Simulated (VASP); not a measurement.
# GaAs (F-43m) in VASP: notebook

The runs below take GaAs through single point, with LDA.

All numbers are computed with VASP 6.6.1; they aren't measurements. Logs are shortened: lines on timing, memory, paths and dates and some standing lists are left out, and cuts for length are marked.

**1. The cell of the first run**

The structure is cubic, space group F-43m (No. 216). Conventional cell: a = 5.603 Å, b = 5.603 Å, c = 5.603 Å, α = 90.00°, β = 90.00°, γ = 90.00°. Within 3.2 Å of Ga (site symmetry -43m) lie 4 As at 2.43 Å. Within 3.2 Å of As (site symmetry -43m) lie 4 Ga at 2.43 Å.

**2. Single point, LDA**

INCAR reads:

```
PREC = Accurate
ENCUT = 500
EDIFF = 1E-6
ISMEAR = 0
SIGMA = 0.1
LREAL = F
LASPH = T
NELM = 120
ALGO = Normal
ISIF = 2
LWAVE = F
LCHARG = T
LELF = T
LVHAR = T
NBANDS = 16
GGA_COMPAT = F
```

KPOINTS reads:

```
Automatic mesh
0
Gamma
  12 12 12
```

POSCAR reads:

```
GaAs
1.0
    0.0000000000      2.8016907948      2.8016907948
    2.8016907948      0.0000000000      2.8016907948
    2.8016907948      2.8016907948      0.0000000000
Ga As
1 1
Direct
    0.0000000000      0.0000000000      0.0000000000
    0.2500000000      0.2500000000      0.2500000000
```

Potentials or basis: VASP PAW LDA potentials, release 64 (Ga_d, As).

Launch:

```
$ cat potpaw_LDA.64/Ga_d/POTCAR potpaw_LDA.64/As/POTCAR > POTCAR
$ mpirun -np 1 vasp_std > vasp.out
```

OUTCAR:

```text
PREC = Accurate
   ENCUT = 500
   EDIFF = 1E-6
   ISMEAR = 0
   LREAL = F
   LASPH = T
   NELM = 120
   ISIF = 2

 ion  position               nearest neighbor table
   1  0.000  0.000  0.000-   2 2.43   2 2.43   2 2.43   2 2.43
   2  0.250  0.250  0.250-   1 2.43   1 2.43   1 2.43   1 2.43

  LATTYP: Found a face centered cubic cell.
 ALAT       =     5.6033815896

  Lattice vectors:

 A1 = (   0.0000000000,   2.8016907948,   2.8016907948)
 A2 = (   2.8016907948,   0.0000000000,   2.8016907948)
 A3 = (   2.8016907948,   2.8016907948,   0.0000000000)

Analysis of symmetry for initial positions (statically):
=====================================================================
 Subroutine PRICEL returns:
 Original cell was already a primitive cell.

 Routine SETGRP: Setting up the symmetry group for a
 face centered cubic supercell.

 Subroutine GETGRP returns: Found 24 space group operations
 (whereof 24 operations were pure point group operations)
 out of a pool of 48 trial point group operations.

The static configuration has the point symmetry T_d .

Analysis of symmetry for dynamics (positions and initial velocities):
=====================================================================
 Subroutine PRICEL returns:
 Original cell was already a primitive cell.

 Routine SETGRP: Setting up the symmetry group for a
 face centered cubic supercell.

 Subroutine GETGRP returns: Found 24 space group operations
 (whereof 24 operations were pure point group operations)
 out of a pool of 48 trial point group operations.

The dynamic configuration has the point symmetry T_d .

 Subroutine INISYM returns: Found 24 space group operations
 (whereof 24 operations are pure point group operations),
 and found     1 'primitive' translations

----------------------------------------------------------------------------------------

                                     Primitive cell

  volume of cell :      43.9836

  direct lattice vectors                    reciprocal lattice vectors
     0.000000000  2.801690795  2.801690795    -0.178463662  0.178463662  0.178463662
     2.801690795  0.000000000  2.801690795     0.178463662 -0.178463662  0.178463662
     2.801690795  2.801690795  0.000000000     0.178463662  0.178463662 -0.178463662

  length of vectors
     3.962189120  3.962189120  3.962189120     0.309108130  0.309108130  0.309108130

[... 78 lines left out ...]
   ENCUT  =  500.0 eV  36.75 Ry    6.06 a.u.   7.22  7.22  7.22*2*pi/ulx,y,z
   NELM   =    120;   NELMIN=  2; NELMDL= -5     # of ELM steps
   EDIFF  = 0.1E-05   stopping-criterion for ELM
   LREAL  =      F    real-space projection
   EDIFFG = 0.1E-04   stopping-criterion for IOM
   NSW    =      0    number of steps for IOM
   IBRION =     -1    ionic relax: 0-MD 1-quasi-New 2-CG
   NFREE  =      0    steps in history (QN), initial steepest desc. (CG)
   ISIF   =      2    stress and relaxation
   ISYM   =      2    0-nonsym 1-usesym 2-fastsym
   POTIM  = 0.5000    time-step for ionic-motion
   TEBEG  =    0.0;   TEEND  =   0.0 temperature during run
   PSTRESS=    0.0 pullay stress
   NELECT =      18.0000    total number of electrons
   NUPDOWN=      -1.0000    fix difference up-down
   EMIN   =  10.00;   EMAX   =-10.00  energy-range for DOS
   EFERMI =   0.00;   METHOD = LEGACY
   ISMEAR =     0;   SIGMA  =   0.10  broadening in eV -4-tet -1-fermi 0-gaus
   EFERMI_NEDOS =   21; number of points for ismear=-14 and -15
   IALGO  =     38    algorithm
   IMIX   =      4    mixing-type and parameters
     AMIX     =   0.40;   BMIX     =  1.00
     AMIX_MAG =   1.60;   BMIX_MAG =  1.00
  volume/ion in A,a.u.               =      21.99       148.41
  Fermi-wavevector in a.u.,A,eV,Ry     =   1.215445  2.296859 20.099990  1.477308
  Thomas-Fermi vector in A             =   2.350832
   LORBIT       =      0    0 simple, 1 ext, 2 COOP (PROOUT), +10 PAW based schemes
   GGA     = CA    functional components
   LHFCALC =     F    Hartree Fock is set to
   AEXX    =    0.0000 exact exchange contribution
   IVDW    =     0    specifies the selected vdW correction
   LEPSILON=     F    determine dielectric tensor
   LRPA    =     F    only Hartree local field effects (RPA)
 non-spin polarized calculation
 Gauss-broadening in eV      SIGMA  =   0.10
  energy-cutoff  :      500.00
  volume of cell :       43.98
 maximum number of plane-waves:      1139
 NGX is ok and might be reduce to    30

 number of electron      18.0000013 magnetization

 Free energy of the ion-electron system (eV)
  ---------------------------------------------------
  ext. energy  EPLUGINS =         0.00000000
  ---------------------------------------------------
  free energy    TOTEN  =        -9.64197154 eV

  energy without entropy =       -9.64197146  energy(sigma->0) =       -9.64197150

 E-fermi :   4.3369     XC(G=0): -10.0314

 val. band max:        4.0595308797   @ k =   0.0000   0.0000   0.0000
 cond. band min:       4.5949176413   @ k =   0.0000   0.0000   0.0000
 fundamental gap:      0.5353867616
 Fermi energy:         4.3368971261

 k-point     1 :       0.0000    0.0000    0.0000
  band No.  band energies     occupation
      1     -10.9184      2.00000
      2     -10.9184      2.00000
      3     -10.9184      2.00000
      4     -10.8336      2.00000
      5     -10.8336      2.00000
      6      -8.9002      2.00000
[... 433 lines left out ...]
      3     -10.8897      2.00000
      4     -10.8346      2.00000
      5     -10.8307      2.00000
      6      -6.8559      2.00000
[... 8 lines left out ...]
     15      14.4883      0.00000
     16      15.1638      0.00000

 [... further k-points ...]

------------------------ aborting loop because EDIFF is reached ----------------------------------------

  FORCE on cell =-STRESS in cart. coord.  units (eV):
  Direction    XX          YY          ZZ          XY          YZ          ZX
  --------------------------------------------------------------------------------------
  -------------------------------------------------------------------------------------
  Total        0.0851068      0.0851068      0.0851068      0.0000000      0.0000000      0.0000000
  in kB        3.1001614      3.1001614      3.1001614      0.0000000      0.0000000      0.0000000
  external PRESSURE =       3.1001614 kB  Pullay stress =       0.0000000 kB

 VOLUME and BASIS-vectors are now :
 -----------------------------------------------------------------------------
  energy-cutoff  :      500.00
  volume of cell :       43.98
      direct lattice vectors                 reciprocal lattice vectors
     0.000000000  2.801690795  2.801690795    -0.178463662  0.178463662  0.178463662
     2.801690795  0.000000000  2.801690795     0.178463662 -0.178463662  0.178463662
     2.801690795  2.801690795  0.000000000     0.178463662  0.178463662 -0.178463662

 POSITION                                       TOTAL-FORCE (eV/Angst)
 -----------------------------------------------------------------------------------
      0.00000      0.00000      0.00000         0.000000      0.000000      0.000000
      1.40085      1.40085      1.40085        -0.000000     -0.000000     -0.000000
 -----------------------------------------------------------------------------------
    total drift:                               -0.000000     -0.000000     -0.000000

  FREE ENERGIE OF THE ION-ELECTRON SYSTEM (eV)
  ---------------------------------------------------
  free  energy   TOTEN  =        -9.6419715421 eV

  energy  without entropy=       -9.6419714554  energy(sigma->0) =       -9.64197150
```

stdout:

```text
POSCAR found type information on POSCAR GaAs
 POSCAR found :  2 types and       2 ions
 scaLAPACK will be used
 LDA part: xc-table for (Slater(with rela. corr.)+CA(PZ))
 , standard interpolation
 POSCAR, INCAR and KPOINTS ok, starting setup
 FFT: planning ... GRIDC
 FFT: planning ... GRID_SOFT
 FFT: planning ... GRID
 WAVECAR not read
 entering main loop
```

Wall time 57 s (1 thread of Intel Xeon 8481C, shared host); peak memory 0.18 GiB.

Results:

```yaml
Free_energy: -9.6420 eV
Pressure: 0.3 GPa
Band_gap_on_the_k_mesh: 0.54 eV
```

Caveat: semilocal functionals underestimate gaps, and a narrow one can read as zero. A k mesh can miss the band edges.

**3. Single point, LDA**

This run uses another cell than the first one, of 23.77 Å³/atom.

INCAR reads:

```
SYSTEM = GaAs
ALGO     = Normal         ! electronic algorithm
EDIFF    = 1E-6           ! SCF threshold, eV
ENCUT    = 500            ! plane-wave cutoff, eV
GGA      = CA             ! functional
GGA_COMPAT= .False.      
ISIF     = 2              ! what is computed and relaxed
ISMEAR   = 0              ! smearing method
LASPH    = .True.         ! aspherical terms in the spheres
LCHARG   = .False.        ! write CHGCAR
LREAL    = .False.        ! projectors in reciprocal space
LWAVE    = .False.        ! write WAVECAR
NBANDS   = 16             ! bands
NELM     = 120            ! most SCF steps
PREC     = Accurate       ! precision mode
SIGMA    = 0.1            ! smearing width, eV
```

KPOINTS reads:

```
k-points
0
Gamma
  6 6 6
  0 0 0
```

POSCAR reads:

```
GaAs
1.0
    0.0000000000      2.8750910500      2.8750910500
    2.8750910500      0.0000000000      2.8750910500
    2.8750910500      2.8750910500      0.0000000000
Ga As
1 1
Direct
    0.0000000000      0.0000000000      0.0000000000
    0.2500000000      0.2500000000      0.2500000000
```

Potentials or basis: VASP PAW LDA potentials, release 64 (Ga_d, As).

Launch:

```
$ cat potpaw_LDA.64/Ga_d/POTCAR potpaw_LDA.64/As/POTCAR > POTCAR
$ mpirun -np 1 vasp_std > vasp.out
```

It took 13 s on 1 thread of Intel Xeon (Emerald Rapids), shared host; peak memory 0.15 GiB.

The run converged. Its results:

* Free energy: -9.5635 eV
* Pressure: -4.5 GPa
* Band gap on the k mesh: zero (filled and empty bands touch)

Levels at points of the mesh, in eV from the Fermi level:
```csv
k point,band 5,band 6,band 7,band 8,band 9,band 10,band 11,band 12,band 13,band 14
"(0.00, 0.00, 0.00)",-14.82,-12.45,-0.08,-0.04,-0.04,-0.04,3.61,3.61,3.61,7.14
"(0.50, 0.00, 0.00)",-14.82,-10.84,-6.47,-1.11,-1.11,0.68,4.51,4.51,7.46,9.78
"(0.50, 0.50, 0.00)",-14.81,-10.16,-6.69,-2.56,-2.56,1.39,1.53,9.60,9.60,10.30
```

Caveat: the cell stands under tension; semilocal functionals underestimate gaps, and a narrow one can read as zero.

**4. Single point, LDA**

Edit INCAR of step 3 so:

```diff
@@ -4,3 +4,2 @@
 ENCUT    = 500            ! plane-wave cutoff, eV
-GGA      = CA             ! functional
 GGA_COMPAT= .False.      
@@ -15,2 +14,2 @@
 PREC     = Accurate       ! precision mode
-SIGMA    = 0.1            ! smearing width, eV
+SIGMA    = 0.02           ! smearing width, eV
```

KPOINTS reads:

```
k-points
0
Gamma
  12 12 12
  0 0 0
```

POSCAR reads:

```
GaAs
1.0
    0.0000000000      2.8016907948      2.8016907948
    2.8016907948      0.0000000000      2.8016907948
    2.8016907948      2.8016907948      0.0000000000
Ga As
1 1
Direct
    0.0000000000      0.0000000000      0.0000000000
    0.2500000000      0.2500000000      0.2500000000
```

Launch:

```
$ cat potpaw_LDA.64/Ga_d/POTCAR potpaw_LDA.64/As/POTCAR > POTCAR
$ mpirun -np 1 vasp_std > vasp.out
```

Wall time 55 s (1 thread of Intel Xeon 8481C, shared host); peak memory 0.18 GiB.

It converged, with:

```yaml
Free_energy: -9.6420 eV
Pressure: 0.3 GPa
Band_gap_on_the_k_mesh: 0.54 eV
```

Levels at points of the mesh, in eV from the valence-band top:
```
           k point  band 6  band 7  band 8  band 9  band 10  band 11  band 12  band 13
(0.00, 0.00, 0.00)  -12.96    0.00    0.00    0.00     0.54     3.68     3.68     3.68
(0.50, 0.00, 0.00)  -11.11   -6.84   -1.19   -1.19     0.94     4.59     4.59     7.59
(0.50, 0.50, 0.00)  -10.34   -7.00   -2.79   -2.79     1.29     1.54    10.26    10.26
```

Caveat: semilocal functionals underestimate gaps, and a narrow one can read as zero.

**5. Single point, LDA**

INCAR reads:

```
SYSTEM = GaAs
  PREC = Accurate
  ENCUT = 500
  EDIFF = 1E-6
  ISMEAR = 0
  SIGMA = 0.02
  LREAL = .False.
  LASPH = .True.
  NELM = 120
  ALGO = Normal
  ISIF = 2
  LWAVE = .False.
  LCHARG = .False.
  GGA = CA
  NBANDS = 16
  GGA_COMPAT = .False.
```

KPOINTS reads:

```
Automatic mesh
0
Gamma
  12 12 12
  0 0 0
```

POSCAR is that of step 4.

Launch:

```
$ cat potpaw_LDA.64/Ga_d/POTCAR potpaw_LDA.64/As/POTCAR > POTCAR
$ mpirun -np 1 vasp_std > vasp.out
```

Wall time 37 s (1 thread of Intel Xeon 8481C, shared host); peak memory 0.18 GiB.

It converged, with:

- Free energy: -9.6420 eV
- Pressure: 0.3 GPa
- Band gap on the k mesh: 0.54 eV

Levels at points of the mesh, in eV from the valence-band top:
```
           k point  band 6  band 7  band 8  band 9  band 10  band 11  band 12  band 13
(0.00, 0.00, 0.00)  -12.96    0.00    0.00    0.00     0.54     3.68     3.68     3.68
(0.50, 0.00, 0.00)  -11.11   -6.84   -1.19   -1.19     0.94     4.59     4.59     7.59
(0.50, 0.50, 0.00)  -10.34   -7.00   -2.79   -2.79     1.29     1.54    10.26    10.26
```

Caveat: semilocal functionals underestimate gaps, and a narrow one can read as zero. A k mesh can miss the band edges.

**6. The runs side by side**

```tsv
cell	k mesh	smearing	gap on the mesh (eV)	pressure (GPa)
a = 3.962 Å, angles 60.0°, 2 atoms	12 × 12 × 12	gaussian 0.1 eV	0.54	0.3
a = 4.066 Å, angles 60.0°, 2 atoms	6 × 6 × 6	gaussian 0.1 eV	none	-4.5
a = 3.962 Å, angles 60.0°, 2 atoms	12 × 12 × 12	gaussian 0.02 eV	0.54	0.3
```

Alike in all rows: task single point; level LDA; potentials or basis VASP PAW LDA potentials, release 64 (Ga_d, As); no spin polarisation; cutoff (eV) 500.

Caveats: semilocal functionals underestimate gaps, and a narrow one can read as zero; the cell stands under tension (at least some runs).

Total energies depend on the potentials used, so only differences within one code and one set of settings carry meaning.

The gap in the log of VASP goes by the Fermi energy; the results here count the filled bands.